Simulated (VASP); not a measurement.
# LiY3 (Fm-3m) in VASP: single point with LDA

Aim: the single point of LiY3 with LDA.

Everything below comes from runs of VASP 6.6.1. Logs are shortened: lines on timing, memory, paths and dates and some standing lists are left out, and cuts for length are marked.

**1. The cell of the first run**

It takes space group Fm-3m (No. 225, cubic). Conventional cell: a = 7.747 Å, b = 7.747 Å, c = 7.747 Å, α = 90.00°, β = 90.00°, γ = 90.00°. Li (site symmetry m-3m) has 14 Y at 3.35 to 3.87 Å within 4.4 Å. Within 4.4 Å of Y (site symmetry -43m) lie 4 Li at 3.35 Å and 10 Y at 3.35 to 3.87 Å. Y (site symmetry m-3m) has 8 Y at 3.35 Å and 6 Li at 3.87 Å within 4.4 Å.

**2. Single point, LDA**

INCAR reads:

```
SYSTEM = LiY3
PREC = Accurate
ENCUT = 750
EDIFF = 1E-6
ISMEAR = 1
SIGMA = 0.15
LREAL = .FALSE.
LASPH = .TRUE.
NELM = 120
ALGO = Normal
ISIF = 2
LWAVE = .FALSE.
LCHARG = .FALSE.
GGA = CA
NBANDS = 26
GGA_COMPAT = .FALSE.
```

KPOINTS reads:

```
Automatic mesh
0
G
  5 5 5
  0 0 0
```

POSCAR reads:

```
LiY3
1.0
    0.0000000000      3.8736757214      3.8736757214
    3.8736757214      0.0000000000      3.8736757214
    3.8736757214      3.8736757214      0.0000000000
Li Y
1 3
Direct
    0.0000000000      0.0000000000      0.0000000000
    0.2500000000      0.2500000000      0.2500000000
    0.7500000000      0.7500000000      0.7500000000
    0.5000000000      0.5000000000      0.5000000000
```

Potentials or basis: VASP PAW LDA potentials, release 64 (Li_sv, Y_sv).

Command:

```console
$ cat potpaw_LDA.64/Li_sv/POTCAR potpaw_LDA.64/Y_sv/POTCAR > POTCAR
$ mpirun -np 1 vasp_std > vasp.out
```

OUTCAR:

```text
SYSTEM = LiY3
   PREC = Accurate
   ENCUT = 750
   EDIFF = 1E-6
   ISMEAR = 1
   LREAL = .FALSE.
   LASPH = .TRUE.
   NELM = 120
   ISIF = 2
   GGA = CA

 ion  position               nearest neighbor table
   1  0.000  0.000  0.000-   3 3.35   3 3.35   3 3.35   2 3.35   3 3.35   2 3.35   2 3.35   2 3.35

   2  0.250  0.250  0.250-   1 3.35   1 3.35   1 3.35   1 3.35   4 3.35   4 3.35   4 3.35   4 3.35
                             3 3.87   3 3.87   3 3.87   3 3.87   3 3.87   3 3.87
   3  0.750  0.750  0.750-   4 3.35   4 3.35   4 3.35   1 3.35   4 3.35   1 3.35   1 3.35   1 3.35
                             2 3.87   2 3.87   2 3.87   2 3.87   2 3.87   2 3.87
   4  0.500  0.500  0.500-   2 3.35   2 3.35   2 3.35   2 3.35   3 3.35   3 3.35   3 3.35   3 3.35

  LATTYP: Found a face centered cubic cell.
 ALAT       =     7.7473514428

  Lattice vectors:

 A1 = (   0.0000000000,   3.8736757214,   3.8736757214)
 A2 = (   3.8736757214,   0.0000000000,   3.8736757214)
 A3 = (   3.8736757214,   3.8736757214,   0.0000000000)

Analysis of symmetry for initial positions (statically):
=====================================================================
 Subroutine PRICEL returns:
 Original cell was already a primitive cell.

 Routine SETGRP: Setting up the symmetry group for a
 face centered cubic supercell.

 Subroutine GETGRP returns: Found 48 space group operations
 (whereof 48 operations were pure point group operations)
 out of a pool of 48 trial point group operations.

The static configuration has the point symmetry O_h .

Analysis of symmetry for dynamics (positions and initial velocities):
=====================================================================
 Subroutine PRICEL returns:
 Original cell was already a primitive cell.

 Routine SETGRP: Setting up the symmetry group for a
 face centered cubic supercell.

 Subroutine GETGRP returns: Found 48 space group operations
 (whereof 48 operations were pure point group operations)
 out of a pool of 48 trial point group operations.

The dynamic configuration has the point symmetry O_h .

 Subroutine INISYM returns: Found 48 space group operations
 (whereof 48 operations are pure point group operations),
 and found     1 'primitive' translations

----------------------------------------------------------------------------------------

                                     Primitive cell

  volume of cell :     116.2518

  direct lattice vectors                    reciprocal lattice vectors
     0.000000000  3.873675721  3.873675721    -0.129076370  0.129076370  0.129076370
     3.873675721  0.000000000  3.873675721     0.129076370 -0.129076370  0.129076370
     3.873675721  3.873675721  0.000000000     0.129076370  0.129076370 -0.129076370

  length of vectors
     5.478204741  5.478204741  5.478204741     0.223566831  0.223566831  0.223566831

  position of ions in fractional coordinates (direct lattice)
     0.000000000  0.000000000  0.000000000
     0.250000000  0.250000000  0.250000000
     0.750000000  0.750000000  0.750000000
     0.500000000  0.500000000  0.500000000

  ion indices of the primitive-cell ions
   primitive index   ion index
                 1           1
                 2           2
                 3           3
                 4           4

----------------------------------------------------------------------------------------

 KPOINTS: Automatic mesh

Automatic generation of k-mesh.
 Grid dimensions read from file:
 generate k-points for:    5    5    5

 Generating k-lattice:

  Cartesian coordinates                     Fractional coordinates (reciprocal lattice)
    -0.025815274  0.025815274  0.025815274     0.200000000  0.000000000  0.000000000
     0.025815274 -0.025815274  0.025815274     0.000000000  0.200000000  0.000000000
     0.025815274  0.025815274 -0.025815274     0.000000000  0.000000000  0.200000000

  Length of vectors
     0.044713366  0.044713366  0.044713366

  Shift w.r.t. Gamma in fractional coordinates (k-lattice)
     0.000000000  0.000000000  0.000000000

 Subroutine IBZKPT returns following result:
 ===========================================

 Found     10 irreducible k-points:

 Following reciprocal coordinates:
            Coordinates               Weight
  0.000000  0.000000  0.000000      1.000000
  0.200000  0.000000  0.000000      8.000000
  0.400000  0.000000  0.000000      8.000000
  0.200000  0.200000  0.000000      6.000000
  0.400000  0.200000  0.000000     24.000000
 -0.400000  0.200000  0.000000     24.000000
 -0.200000  0.200000  0.000000     12.000000
  0.400000  0.400000  0.000000      6.000000
 -0.400000  0.400000  0.000000     12.000000
 -0.400000  0.400000  0.200000     24.000000
   k-points           NKPTS =     10   k-points in BZ     NKDIM =     10   number of bands    NBANDS=     26
   number of dos      NEDOS =    301   number of ions     NIONS =      4
   total plane-waves  NPLWV = 125000
   dimension x,y,z NGX =    50 NGY =   50 NGZ =   50
   dimension x,y,z NGXF=   100 NGYF=  100 NGZF=  100
   ions per type =               1   3
   NGX,Y,Z   is equivalent  to a cutoff of  15.17, 15.17, 15.17 a.u.
   NGXF,Y,Z  is equivalent  to a cutoff of  30.35, 30.35, 30.35 a.u.
 SYSTEM =  LiY3
   PREC   = accura    normal or accurate (medium, high low for compatibility)
   ISTART =      0    job   : 0-new  1-cont  2-samecut
   ICHARG =      2    charge: 1-file 2-atom 10-const
   ISPIN  =      1    spin polarized calculation?
   LNONCOLLINEAR =      F non collinear calculations
   LSORBIT =      F    spin-orbit coupling
   LASPH  =      T    aspherical Exc in radial PAW
   ENCUT  =  750.0 eV  55.12 Ry    7.42 a.u.  12.23 12.23 12.23*2*pi/ulx,y,z
   NELM   =    120;   NELMIN=  2; NELMDL= -5     # of ELM steps
   EDIFF  = 0.1E-05   stopping-criterion for ELM
   LREAL  =      F    real-space projection
   EDIFFG = 0.1E-04   stopping-criterion for IOM
   NSW    =      0    number of steps for IOM
   IBRION =     -1    ionic relax: 0-MD 1-quasi-New 2-CG
   NFREE  =      0    steps in history (QN), initial steepest desc. (CG)
   ISIF   =      2    stress and relaxation
   ISYM   =      2    0-nonsym 1-usesym 2-fastsym
   POTIM  = 0.5000    time-step for ionic-motion
   TEBEG  =    0.0;   TEEND  =   0.0 temperature during run
   PSTRESS=    0.0 pullay stress
   NELECT =      36.0000    total number of electrons
   NUPDOWN=      -1.0000    fix difference up-down
   EMIN   =  10.00;   EMAX   =-10.00  energy-range for DOS
   EFERMI =   0.00;   METHOD = LEGACY
   ISMEAR =     1;   SIGMA  =   0.15  broadening in eV -4-tet -1-fermi 0-gaus
   EFERMI_NEDOS =   21; number of points for ismear=-14 and -15
   IALGO  =     38    algorithm
   IMIX   =      4    mixing-type and parameters
     AMIX     =   0.40;   BMIX     =  1.00
     AMIX_MAG =   1.60;   BMIX_MAG =  1.00
  volume/ion in A,a.u.               =      29.06       196.13
  Fermi-wavevector in a.u.,A,eV,Ry     =   1.107582  2.093026 16.690771  1.226737
  Thomas-Fermi vector in A             =   2.244098
   LORBIT       =      0    0 simple, 1 ext, 2 COOP (PROOUT), +10 PAW based schemes
   GGA     = CA    functional components
   LHFCALC =     F    Hartree Fock is set to
   AEXX    =    0.0000 exact exchange contribution
   IVDW    =     0    specifies the selected vdW correction
   LEPSILON=     F    determine dielectric tensor
   LRPA    =     F    only Hartree local field effects (RPA)
 non-spin polarized calculation
 Methfessel and Paxton  Order N= 1 SIGMA  =   0.15
  energy-cutoff  :      750.00
  volume of cell :      116.25
 maximum number of plane-waves:      5521
 NGX is ok and might be reduce to    50

 number of electron      35.9999998 magnetization

 Free energy of the ion-electron system (eV)
  ---------------------------------------------------
  ext. energy  EPLUGINS =         0.00000000
  ---------------------------------------------------
  free energy    TOTEN  =       -22.07966251 eV

  energy without entropy =      -22.09696489  energy(sigma->0) =      -22.08542997

 E-fermi :   2.5437     XC(G=0):  -9.3068

 val. band max:        2.4350716191   @ k =  -0.4000   0.4000   0.2000
 cond. band min:       2.6675655212   @ k =   0.4000   0.2000   0.0000
 fundamental gap:      0.2324939021
 Fermi energy:         2.5437001160

 k-point     1 :       0.0000    0.0000    0.0000
  band No.  band energies     occupation
      1     -42.1464      2.00000
      2     -40.1264      2.00000
      3     -40.0745      2.00000
      4     -39.9256      2.00000
      5     -20.3211      2.00000
      6     -20.3211      2.00000
[... 18 lines left out ...]
     25       6.0269      0.00000
     26       6.6261      0.00000

 k-point     2 :       0.2000    0.0000    0.0000
  band No.  band energies     occupation
      1     -42.1463      2.00000
      2     -40.1180      2.00000
      3     -40.0768      2.00000
      4     -39.9318      2.00000
      5     -20.3673      2.00000
      6     -20.3573      2.00000
[... 18 lines left out ...]
     25       5.4203     -0.00000
     26       6.5156      0.00000

 k-point     3 :       0.4000    0.0000    0.0000
  band No.  band energies     occupation
      1     -42.1463      2.00000
      2     -40.1004      2.00000
      3     -40.0835      2.00000
      4     -39.9430      2.00000
      5     -20.3926      2.00000
      6     -20.3926      2.00000
[... 18 lines left out ...]
     25       4.5322     -0.00000
     26       6.4911      0.00000

 k-point     4 :       0.2000    0.2000    0.0000
  band No.  band energies     occupation
      1     -42.1463      2.00000
      2     -40.1154      2.00000
      3     -40.0773      2.00000
      4     -39.9340      2.00000
      5     -20.4015      2.00000
      6     -20.4015      2.00000
[... 18 lines left out ...]
     25       5.5812      0.00000
     26       5.9204      0.00000

 k-point     5 :       0.4000    0.2000    0.0000
  band No.  band energies     occupation
      1     -42.1463      2.00000
      2     -40.1013      2.00000
      3     -40.0814      2.00000
      4     -39.9442      2.00000
      5     -20.4332      2.00000
      6     -20.4234      2.00000
[... 18 lines left out ...]
     25       5.2305     -0.00000
     26       5.7602      0.00000

 k-point     6 :      -0.4000    0.2000    0.0000
  band No.  band energies     occupation
      1     -42.1463      2.00000
      2     -40.0923      2.00000
      3     -40.0863      2.00000
      4     -39.9485      2.00000
      5     -20.4218      2.00000
      6     -20.4150      2.00000
[... 18 lines left out ...]
     25       4.4783     -0.00000
     26       5.9392      0.00000

 k-point     7 :      -0.2000    0.2000    0.0000
  band No.  band energies     occupation
      1     -42.1463      2.00000
      2     -40.1067      2.00000
      3     -40.0801      2.00000
      4     -39.9401      2.00000
      5     -20.3964      2.00000
      6     -20.3857      2.00000
[... 18 lines left out ...]
     25       5.1047     -0.00000
     26       5.9905      0.00000

 k-point     8 :       0.4000    0.4000    0.0000
  band No.  band energies     occupation
      1     -42.1463      2.00000
      2     -40.0949      2.00000
      3     -40.0818      2.00000
      4     -39.9504      2.00000
      5     -20.4732      2.00000
      6     -20.4732      2.00000
[... 18 lines left out ...]
     25       4.5800     -0.00000
     26       5.7818      0.00000

 k-point     9 :      -0.4000    0.4000    0.0000
  band No.  band energies     occupation
      1     -42.1462      2.00000
      2     -40.0893      2.00000
      3     -40.0845      2.00000
      4     -39.9534      2.00000
      5     -20.4678      2.00000
      6     -20.4629      2.00000
[... 18 lines left out ...]
     25       5.2291     -0.00000
     26       5.3316     -0.00000

 k-point    10 :      -0.4000    0.4000    0.2000
  band No.  band energies     occupation
      1     -42.1463      2.00000
      2     -40.0910      2.00000
      3     -40.0847      2.00000
      4     -39.9515      2.00000
      5     -20.4744      2.00000
      6     -20.3982      2.00000
[... 18 lines left out ...]
     25       5.0998     -0.00000
     26       5.5848      0.00000

------------------------ aborting loop because EDIFF is reached ----------------------------------------

  FORCE on cell =-STRESS in cart. coord.  units (eV):
  Direction    XX          YY          ZZ          XY          YZ          ZX
  --------------------------------------------------------------------------------------
  -------------------------------------------------------------------------------------
  Total       -1.8960872     -1.8960872     -1.8960872     -0.0000000      0.0000000     -0.0000000
  in kB      -26.1317871    -26.1317871    -26.1317871     -0.0000000      0.0000000     -0.0000000
  external PRESSURE =     -26.1317871 kB  Pullay stress =       0.0000000 kB

 VOLUME and BASIS-vectors are now :
 -----------------------------------------------------------------------------
  energy-cutoff  :      750.00
  volume of cell :      116.25
      direct lattice vectors                 reciprocal lattice vectors
     0.000000000  3.873675721  3.873675721    -0.129076370  0.129076370  0.129076370
     3.873675721  0.000000000  3.873675721     0.129076370 -0.129076370  0.129076370
     3.873675721  3.873675721  0.000000000     0.129076370  0.129076370 -0.129076370

 POSITION                                       TOTAL-FORCE (eV/Angst)
 -----------------------------------------------------------------------------------
      0.00000      0.00000      0.00000        -0.000000      0.000000     -0.000000
      1.93684      1.93684      1.93684         0.000000      0.000000      0.000000
      5.81051      5.81051      5.81051        -0.000000     -0.000000     -0.000000
      3.87368      3.87368      3.87368        -0.000000      0.000000     -0.000000
 -----------------------------------------------------------------------------------
    total drift:                               -0.000000      0.000000      0.000000

  FREE ENERGIE OF THE ION-ELECTRON SYSTEM (eV)
  ---------------------------------------------------
  free  energy   TOTEN  =       -22.0796625135 eV

  energy  without entropy=      -22.0969648921  energy(sigma->0) =      -22.08542997
```

Wall time 65 s (1 thread of Intel Xeon (Emerald Rapids), shared host); peak memory 0.3 GiB.

What came out:

| Property | Result |
| --- | --- |
| Free energy | -22.0797 eV |
| Pressure | -2.6 GPa |
| Band gap on the k mesh | zero (bands 18 and 19 overlap by 0.55 eV) |

The gap in the log of VASP goes by the Fermi energy; the results here count the filled bands.